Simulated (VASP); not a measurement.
# Mg (P6_3/mmc) in VASP: vibrations by perturbation theory with PBE

Aim: the vibrations by perturbation theory of Mg with PBE.

All numbers are computed with VASP 6.6.1; they aren't measurements. Logs are shortened: lines on timing, memory, paths and dates and some standing lists are left out, and cuts for length are marked.

## 1. The cell of the first run

The structure is hexagonal, space group P6_3/mmc (No. 194). Conventional cell: a = 3.210 Å, b = 3.210 Å, c = 5.210 Å, α = 90.00°, β = 90.00°, γ = 120.00°. Mg (site symmetry -6m2) has 12 Mg at 3.20 to 3.21 Å within 4.2 Å.

## 2. Vibrations by perturbation theory, PBE

The input, INCAR:

```
SYSTEM = Mg
ALGO = Normal
EDIFF = 1E-8
ENCUT = 600
GGA = PE
GGA_COMPAT = .False.
IBRION = 8
ISIF = 2
ISMEAR = -1
LASPH = .True.
LCHARG = .False.
LREAL = .False.
LWAVE = .False.
NELM = 120
NSW = 1
PREC = Accurate
SIGMA = 0.1
```

The input, KPOINTS:

```
k-points
0
Gamma
  12 12 8
  0 0 0
```

The input, POSCAR:

```
Mg
1.0
    3.2100000000      0.0000000000      0.0000000000
   -1.6050000000      2.7799420000      0.0000000000
    0.0000000000      0.0000000000      5.2100000000
Mg
2
Direct
    0.3333333333      0.6666666667      0.2500000000
    0.6666666667      0.3333333333      0.7500000000
```

Potentials or basis: VASP PAW PBE potentials, release 64 (Mg).

Started as:

```
> cat potpaw_PBE.64/Mg/POTCAR > POTCAR
> mpirun -np 1 vasp_std > vasp.out
```

OUTCAR:

```text
SYSTEM = Mg
   EDIFF = 1E-8
   ENCUT = 600
   GGA = PE
   IBRION = 8
   ISIF = 2
   ISMEAR = -1
   LASPH = .True.
   LREAL = .False.
   NELM = 120
   NSW = 1
   PREC = Accurate

 ion  position               nearest neighbor table
   1  0.333  0.667  0.250-   2 3.20   2 3.20   2 3.20   2 3.20   2 3.20   2 3.20
   2  0.667  0.333  0.750-   1 3.20   1 3.20   1 3.20   1 3.20   1 3.20   1 3.20

  LATTYP: Found a hexagonal cell.
 ALAT       =     3.2100000000
 C/A-ratio  =     1.6230529595

  Lattice vectors:

 A1 = (   3.2100000000,   0.0000000000,   0.0000000000)
 A2 = (  -1.6050000000,   2.7799420000,   0.0000000000)
 A3 = (   0.0000000000,   0.0000000000,   5.2100000000)

Analysis of symmetry for initial positions (statically):
=====================================================================
 Subroutine PRICEL returns:
 Original cell was already a primitive cell.

 Routine SETGRP: Setting up the symmetry group for a
 hexagonal supercell.

 Subroutine GETGRP returns: Found 24 space group operations
 (whereof 12 operations were pure point group operations)
 out of a pool of 24 trial point group operations.

The static configuration has the point symmetry D_3d.
 The point group associated with its full space group is D_6h.

Analysis of symmetry for dynamics (positions and initial velocities):
=====================================================================
 Subroutine PRICEL returns:
 Original cell was already a primitive cell.

 Routine SETGRP: Setting up the symmetry group for a
 hexagonal supercell.

 Subroutine GETGRP returns: Found 24 space group operations
 (whereof 12 operations were pure point group operations)
 out of a pool of 24 trial point group operations.

The dynamic configuration has the point symmetry D_3d.
 The point group associated with its full space group is D_6h.

 Subroutine INISYM returns: Found 24 space group operations
 (whereof 12 operations are pure point group operations),
 and found     1 'primitive' translations

----------------------------------------------------------------------------------------

                                     Primitive cell

  volume of cell :      46.4920

  direct lattice vectors                    reciprocal lattice vectors
     3.210000000  0.000000000  0.000000000     0.311526480  0.179859868  0.000000000
    -1.605000000  2.779942000  0.000000000     0.000000000  0.359719735  0.000000000
     0.000000000  0.000000000  5.210000000     0.000000000  0.000000000  0.191938580

  length of vectors
     3.210000000  3.210000393  5.210000000     0.359719779  0.359719735  0.191938580

  position of ions in fractional coordinates (direct lattice)
     0.333333333  0.666666667  0.250000000
     0.666666667  0.333333333  0.750000000

  ion indices of the primitive-cell ions
   primitive index   ion index
                 1           1
                 2           2

----------------------------------------------------------------------------------------

 KPOINTS: k-points

Automatic generation of k-mesh.
 Grid dimensions read from file:
 generate k-points for:   12   12    8

 Generating k-lattice:

  Cartesian coordinates                     Fractional coordinates (reciprocal lattice)
     0.025960540  0.014988322  0.000000000     0.083333333  0.000000000  0.000000000
     0.000000000  0.029976645  0.000000000     0.000000000  0.083333333  0.000000000
     0.000000000  0.000000000  0.023992322     0.000000000  0.000000000  0.125000000

[... 80 lines left out ...]
   LORBIT       =      0    0 simple, 1 ext, 2 COOP (PROOUT), +10 PAW based schemes
   GGA     = PE    functional components
   LHFCALC =     F    Hartree Fock is set to
   AEXX    =    0.0000 exact exchange contribution
   IVDW    =     0    specifies the selected vdW correction
   LEPSILON=     F    determine dielectric tensor
   LRPA    =     F    only Hartree local field effects (RPA)
 non-spin polarized calculation
  energy-cutoff  :      600.00
  volume of cell :       46.49
 maximum number of plane-waves:      1578
 NGX is ok and might be reduce to    28

--------------------------------------- Ionic step        1  -------------------------------------------

 number of electron       4.0000000 magnetization

 Free energy of the ion-electron system (eV)
  ---------------------------------------------------
  ext. energy  EPLUGINS =         0.00000000
  ---------------------------------------------------
  free energy    TOTEN  =        -3.02294750 eV

  energy without entropy =       -2.99414700  energy(sigma->0) =       -3.00854725

 E-fermi :   2.5343     XC(G=0):  -8.4526

 val. band max:        2.5331401413   @ k =   0.0000   0.0000   0.1250
 cond. band min:       2.5731489242   @ k =   0.3333   0.3333   0.3750
 fundamental gap:      0.0400087828
 Fermi energy:         2.5343119641

 k-point     1 :       0.0000    0.0000    0.0000
  band No.  band energies     occupation
      1      -4.3094      2.00000
      2       0.9072      2.00000
      3       1.3286      1.99999
      4      13.4318      0.00000
      5      13.4318      0.00000
      6      13.5197      0.00000
[... 199 lines left out ...]
 k-point    24 :       0.3333   -0.0000    0.1250
  band No.  band energies     occupation
      1      -2.0786      2.00000
      2       1.8783      1.99717
      3       3.9301      0.00000
      4       4.8888      0.00000
      5       7.9311      0.00000
      6       9.9054      0.00000

 [... further k-points ...]

------------------------ aborting loop because EDIFF is reached ----------------------------------------

  FORCE on cell =-STRESS in cart. coord.  units (eV):
  Direction    XX          YY          ZZ          XY          YZ          ZX
  --------------------------------------------------------------------------------------
  -------------------------------------------------------------------------------------
  Total       -0.1004677     -0.1004677     -0.2927278      0.0000000      0.0000000      0.0000000
  in kB       -3.4622500     -3.4622511    -10.0877896      0.0000000      0.0000000      0.0000000
  external PRESSURE =      -5.6707636 kB  Pullay stress =       0.0000000 kB

 VOLUME and BASIS-vectors are now :
 -----------------------------------------------------------------------------
  energy-cutoff  :      600.00
  volume of cell :       46.49
      direct lattice vectors                 reciprocal lattice vectors
     3.210000000  0.000000000  0.000000000     0.311526480  0.179859868  0.000000000
    -1.605000000  2.779942000  0.000000000     0.000000000  0.359719735  0.000000000
     0.000000000  0.000000000  5.210000000     0.000000000  0.000000000  0.191938580

 POSITION                                       TOTAL-FORCE (eV/Angst)
 -----------------------------------------------------------------------------------
     -0.00000      1.85329      1.30250         0.000000      0.000000      0.000000
      1.60500      0.92665      3.90750        -0.000000     -0.000000      0.000000
 -----------------------------------------------------------------------------------
    total drift:                                0.000000     -0.000000      0.000000

  FREE ENERGIE OF THE ION-ELECTRON SYSTEM (eV)
  ---------------------------------------------------
  free  energy   TOTEN  =        -3.0229474980 eV

  energy  without entropy=       -2.9941469954  energy(sigma->0) =       -3.00854725

[... ionic steps 2 to 3 ...]

--------------------------------------- Ionic step        4  -------------------------------------------

------------------------ aborting loop because EDIFF is reached ----------------------------------------

[... ionic steps 5 to 5 ...]

--------------------------------------- Ionic step        6  -------------------------------------------

 Free energy of the ion-electron system (eV)
  ---------------------------------------------------
  ---------------------------------------------------
  free energy    TOTEN  =        -0.00387733 eV

  energy without entropy =       -0.00387733

------------------------ aborting loop because EDIFF is reached ----------------------------------------

 INTERNAL STRAIN TENSOR  FOR ION    1  DIRECTION 3   (eV/Angst):
 -----------------------------------------------------------------------------
     0.00248  0.00000  0.00000
     0.00000  0.00248 -0.00000
     0.00000 -0.00000 -0.00618

 INTERNAL STRAIN TENSOR FOR ION    2 for displacements in x,y,z  (eV/Angst):
          X           Y           Z          XY          YZ          ZX
  --------------------------------------------------------------------------------
  x     0.00000     0.00000     0.00000     0.79460     0.00000     0.00000
  y     0.79460    -0.79460     0.00000     0.00000     0.00000     0.00000
  z    -0.00000     0.00000    -0.00000     0.00000     0.00000     0.00000

 SECOND DERIVATIVES (NOT SYMMETRIZED)
 ------------------------------------
               1X          1Y          1Z          2X          2Y          2Z
  1X    -0.677777    0.000000    0.000000    0.677777    0.000000    0.000000
  1Y     0.000000   -0.677777    0.000000    0.000000    0.677777    0.000000
  1Z     0.000000    0.000000   -2.631809    0.000000    0.000000    2.631809
  2X     0.677777    0.000000    0.000000   -0.677777    0.000000    0.000000
  2Y     0.000000    0.677777    0.000000    0.000000   -0.677777    0.000000
  2Z     0.000000    0.000000    2.631809    0.000000    0.000000   -2.631809

 Eigenvectors and eigenvalues of the dynamical matrix
 ----------------------------------------------------

   1 f  =    7.275202 THz    45.711443 2PiTHz  242.674618 cm-1    30.087804 meV
             X         Y         Z           dx          dy          dz
     -0.000000  1.853295  1.302500     0.000000    0.000000   -0.707107
      1.605000  0.926647  3.907500     0.000000    0.000000    0.707107
[... 21 lines left out ...]
   6 f  =    0.000000 THz     0.000000 2PiTHz    0.000000 cm-1     0.000000 meV
             X         Y         Z           dx          dy          dz
     -0.000000  1.853295  1.302500     0.000000    0.000000    0.707107
      1.605000  0.926647  3.907500     0.000000    0.000000    0.707107

--------------------------------------------------------------------------------------------------------

 ELASTIC MODULI CONTR FROM IONIC RELAXATION (kBar)
 Direction    XX          YY          ZZ          XY          YZ          ZX
 --------------------------------------------------------------------------------
 XX         -32.1028     32.1028      0.0000      0.0000      0.0000      0.0000
 YY          32.1028    -32.1029     -0.0000     -0.0000      0.0000      0.0000
 ZZ           0.0000     -0.0000     -0.0000      0.0000      0.0000      0.0000
 XY           0.0000     -0.0000      0.0000    -32.1028      0.0000      0.0000
 YZ           0.0000      0.0000      0.0000      0.0000      0.0000      0.0000
 ZX           0.0000      0.0000      0.0000      0.0000      0.0000      0.0000
 --------------------------------------------------------------------------------
```

Run time: 3.2 min. Hardware: 1 thread of Intel Xeon (Emerald Rapids), shared host; peak memory 0.43 GiB.

What came out:

```yaml
Highest_phonon_frequency_at_Γ: 243 cm⁻¹
```

Phonon frequencies in cm⁻¹ (negative: imaginary):
```csv
q point,frequencies
"(0.000, 0.000, 0.000)",0 0 0 123 123 243
```
